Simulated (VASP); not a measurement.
# SbPt (Fm-3m) in VASP: settings compared

SbPt is run at these levels: PBE, PBEsol, LDA; tasks: single point.

All numbers are computed with VASP 6.6.1; they aren't measurements. Logs are shortened: lines on timing, memory, paths and dates and some standing lists are left out, and cuts for length are marked.

**1. The cell of the first run**

The structure is cubic, space group Fm-3m (No. 225). The conventional cell has a = 5.549 Å, b = 5.549 Å, c = 5.549 Å, α = 90.00°, β = 90.00°, γ = 90.00°. Pt (site symmetry m-3m) has 6 Sb at 2.77 Å within 3.7 Å. Within 3.7 Å of Sb (site symmetry m-3m) lie 6 Pt at 2.77 Å.

**2. Single point, PBE**

INCAR

```
ALGO = Normal ; EDIFF = 1E-6
ENCUT = 500 ; GGA = PE
GGA_COMPAT = F ; ISIF = 2
ISMEAR = -4 ; LASPH = T
LCHARG = T ; LELF = T
LREAL = F ; LVHAR = T
LWAVE = F ; NBANDS = 14
NELM = 120 ; PREC = Accurate
SIGMA = 0.1
```

KPOINTS

```
k-points
0
Gamma
  12 12 12
```

POSCAR

```
SbPt
1.0
    0.0000000000      2.7746615681      2.7746615681
    2.7746615681      0.0000000000      2.7746615681
    2.7746615681      2.7746615681      0.0000000000
Pt Sb
1 1
Direct
    0.5000000000      0.5000000000      0.5000000000
    0.0000000000      0.0000000000      0.0000000000
```

Potentials or basis: VASP PAW PBE potentials, release 64 (Pt, Sb).

On the command line:

```
$ cat potpaw_PBE.64/Pt/POTCAR potpaw_PBE.64/Sb/POTCAR > POTCAR
$ mpirun -np 1 vasp_std > vasp.out
```

OUTCAR:

```text
EDIFF = 1E-6
   ENCUT = 500
   GGA = PE
   ISIF = 2
   ISMEAR = -4
   LASPH = T
   LREAL = F
   NELM = 120
   PREC = Accurate

 ion  position               nearest neighbor table
   1  0.500  0.500  0.500-   2 2.77   2 2.77   2 2.77   2 2.77   2 2.77   2 2.77
   2  0.000  0.000  0.000-   1 2.77   1 2.77   1 2.77   1 2.77   1 2.77   1 2.77

  LATTYP: Found a face centered cubic cell.
 ALAT       =     5.5493231362

  Lattice vectors:

 A1 = (   0.0000000000,   2.7746615681,   2.7746615681)
 A2 = (   2.7746615681,   0.0000000000,   2.7746615681)
 A3 = (   2.7746615681,   2.7746615681,   0.0000000000)

Analysis of symmetry for initial positions (statically):
=====================================================================
 Subroutine PRICEL returns:
 Original cell was already a primitive cell.

 Routine SETGRP: Setting up the symmetry group for a
 face centered cubic supercell.

 Subroutine GETGRP returns: Found 48 space group operations
 (whereof 48 operations were pure point group operations)
 out of a pool of 48 trial point group operations.

The static configuration has the point symmetry O_h .

Analysis of symmetry for dynamics (positions and initial velocities):
=====================================================================
 Subroutine PRICEL returns:
 Original cell was already a primitive cell.

 Routine SETGRP: Setting up the symmetry group for a
 face centered cubic supercell.

 Subroutine GETGRP returns: Found 48 space group operations
 (whereof 48 operations were pure point group operations)
 out of a pool of 48 trial point group operations.

The dynamic configuration has the point symmetry O_h .

 Subroutine INISYM returns: Found 48 space group operations
 (whereof 48 operations are pure point group operations),
 and found     1 'primitive' translations

----------------------------------------------------------------------------------------

                                     Primitive cell

  volume of cell :      42.7228

  direct lattice vectors                    reciprocal lattice vectors
     0.000000000  2.774661568  2.774661568    -0.180202157  0.180202157  0.180202157
     2.774661568  0.000000000  2.774661568     0.180202157 -0.180202157  0.180202157
     2.774661568  2.774661568  0.000000000     0.180202157  0.180202157 -0.180202157

  length of vectors
     3.923964021  3.923964021  3.923964021     0.312119292  0.312119292  0.312119292
[... 92 lines left out ...]
   TEBEG  =    0.0;   TEEND  =   0.0 temperature during run
   PSTRESS=    0.0 pullay stress
   NELECT =      15.0000    total number of electrons
   NUPDOWN=      -1.0000    fix difference up-down
   EMIN   =  10.00;   EMAX   =-10.00  energy-range for DOS
   EFERMI =   0.00;   METHOD = LEGACY
   ISMEAR =    -4;   SIGMA  =   0.10  broadening in eV -4-tet -1-fermi 0-gaus
   EFERMI_NEDOS =   21; number of points for ismear=-14 and -15
   IALGO  =     38    algorithm
   IMIX   =      4    mixing-type and parameters
     AMIX     =   0.40;   BMIX     =  1.00
     AMIX_MAG =   1.60;   BMIX_MAG =  1.00
  volume/ion in A,a.u.               =      21.36       144.15
  Fermi-wavevector in a.u.,A,eV,Ry     =   1.154920  2.182482 18.147998  1.333840
  Thomas-Fermi vector in A             =   2.291553
   LORBIT       =      0    0 simple, 1 ext, 2 COOP (PROOUT), +10 PAW based schemes
   GGA     = PE    functional components
   LHFCALC =     F    Hartree Fock is set to
   AEXX    =    0.0000 exact exchange contribution
   IVDW    =     0    specifies the selected vdW correction
   LEPSILON=     F    determine dielectric tensor
   LRPA    =     F    only Hartree local field effects (RPA)
 non-spin polarized calculation
 Fermi weights with tetrahedron method witout Bloechl corrections
  energy-cutoff  :      500.00
  volume of cell :       42.72
 maximum number of plane-waves:      1106
 NGX is ok and might be reduce to    30
   NGX = 15   NGY = 15   NGZ = 15

 number of electron      15.0000000 magnetization

 Free energy of the ion-electron system (eV)
  ---------------------------------------------------
  ext. energy  EPLUGINS =         0.00000000
  ---------------------------------------------------
  free energy    TOTEN  =       -10.73134871 eV

  energy without entropy =      -10.73134871  energy(sigma->0) =      -10.73134871

 E-fermi :   8.9963     XC(G=0): -11.2362

 val. band max:        9.4422268375   @ k =   0.2500   0.2500   0.0000
 cond. band min:       8.9731628032   @ k =   0.5000   0.3333   0.0000
 fundamental gap:     -0.4690640343
 Fermi energy:         8.9963197335

 k-point     1 :       0.0000    0.0000    0.0000
  band No.  band energies     occupation
      1      -3.1095      2.00000
      2       5.7876      2.00000
      3       5.7876      2.00000
      4       5.7876      2.00000
      5       5.8459      2.00000
      6       5.8459      2.00000
      7      10.2440      0.00000
      8      10.2440      0.00000
      9      10.2440      0.00000
     10      13.5449      0.00000
     11      17.0259      0.00000
     12      19.3881      0.00000
     13      19.3881      0.00000
     14      19.3881      0.00000
[... 377 lines left out ...]
      1      -0.5183      2.00000
      2       2.5921      2.00000
      3       4.5023      2.00000
      4       4.5145      2.00000
      5       6.4953      2.00000
      6       6.5275      2.00000
      7       6.9060      2.00000
      8      10.3562      0.00296
      9      12.0314      0.00000
     10      13.4584      0.00000
     11      16.2254      0.00000
     12      16.5898      0.00000
     13      19.1050      0.00000
     14      20.9536      0.00000

 [... further k-points ...]

------------------------ aborting loop because EDIFF is reached ----------------------------------------

  FORCE on cell =-STRESS in cart. coord.  units (eV):
  Direction    XX          YY          ZZ          XY          YZ          ZX
  --------------------------------------------------------------------------------------
  -------------------------------------------------------------------------------------
  Total       -0.0162793     -0.0162793     -0.0162793     -0.0000000      0.0000000      0.0000000
  in kB       -0.6105022     -0.6105022     -0.6105022     -0.0000000      0.0000000      0.0000000
  external PRESSURE =      -0.6105022 kB  Pullay stress =       0.0000000 kB

 VOLUME and BASIS-vectors are now :
 -----------------------------------------------------------------------------
  energy-cutoff  :      500.00
  volume of cell :       42.72
      direct lattice vectors                 reciprocal lattice vectors
     0.000000000  2.774661568  2.774661568    -0.180202157  0.180202157  0.180202157
     2.774661568  0.000000000  2.774661568     0.180202157 -0.180202157  0.180202157
     2.774661568  2.774661568  0.000000000     0.180202157  0.180202157 -0.180202157

 POSITION                                       TOTAL-FORCE (eV/Angst)
 -----------------------------------------------------------------------------------
      2.77466      2.77466      2.77466        -0.000000      0.000000      0.000000
      0.00000      0.00000      0.00000         0.000000      0.000000     -0.000000
 -----------------------------------------------------------------------------------
    total drift:                                0.000000     -0.000000      0.000000

  FREE ENERGIE OF THE ION-ELECTRON SYSTEM (eV)
  ---------------------------------------------------
  free  energy   TOTEN  =       -10.7313487089 eV

  energy  without entropy=      -10.7313487089  energy(sigma->0) =      -10.73134871
```

OSZICAR:

```text
N       E                     dE             d eps       ncg     rms          rms(c)
DAV:   1     0.642020847497E+02    0.64202E+02   -0.58656E+03  2040   0.846E+02
DAV:   2    -0.905691199733E+01   -0.73259E+02   -0.66131E+02  2448   0.176E+02
DAV:   3    -0.109212145130E+02   -0.18643E+01   -0.18457E+01  2514   0.290E+01
DAV:   4    -0.109338656719E+02   -0.12651E-01   -0.12650E-01  2346   0.276E+00
DAV:   5    -0.109340249924E+02   -0.15932E-03   -0.15932E-03  2538   0.327E-01    0.678E+00
DAV:   6    -0.107684405578E+02    0.16558E+00   -0.73578E-01  2208   0.700E+00    0.330E+00
DAV:   7    -0.107392898177E+02    0.29151E-01   -0.62586E-02  2124   0.210E+00    0.204E+00
DAV:   8    -0.107314847922E+02    0.78050E-02   -0.25553E-02  2460   0.122E+00    0.240E-01
DAV:   9    -0.107313883660E+02    0.96426E-04   -0.49398E-04  2304   0.161E-01    0.192E-01
DAV:  10    -0.107313447155E+02    0.43651E-04   -0.23721E-04  2238   0.958E-02    0.269E-02
DAV:  11    -0.107313508986E+02   -0.61831E-05   -0.31804E-05  2526   0.439E-02    0.233E-02
DAV:  12    -0.107313490505E+02    0.18481E-05   -0.31174E-06  2244   0.129E-02    0.431E-03
DAV:  13    -0.107313487089E+02    0.34166E-06   -0.18954E-07  1404   0.323E-03
   1 F= -.10731349E+02 E0= -.10731349E+02  d E =0.000000E+00
```

Run time: 74 s. Hardware: 1 thread of Intel Xeon 8259CL, shared host; peak memory 0.2 GiB.

What came out:

| Item | Value |
| --- | --- |
| Free energy | -10.7313 eV |
| Pressure | -0.1 GPa |
| Band gap on the k mesh | zero (an odd number of electrons rules out a gap without spin polarisation) |

Caveat: spin-orbit coupling is left out, which moves the levels of the heavy elements; an odd number of electrons without spin polarisation forces a metal; a magnetic or distorted state may lie lower; tetrahedron occupations give inexact forces and stress in metals.

[end of part 1 of 2]

The gap in the log of VASP goes by the Fermi energy; the results here count the filled bands.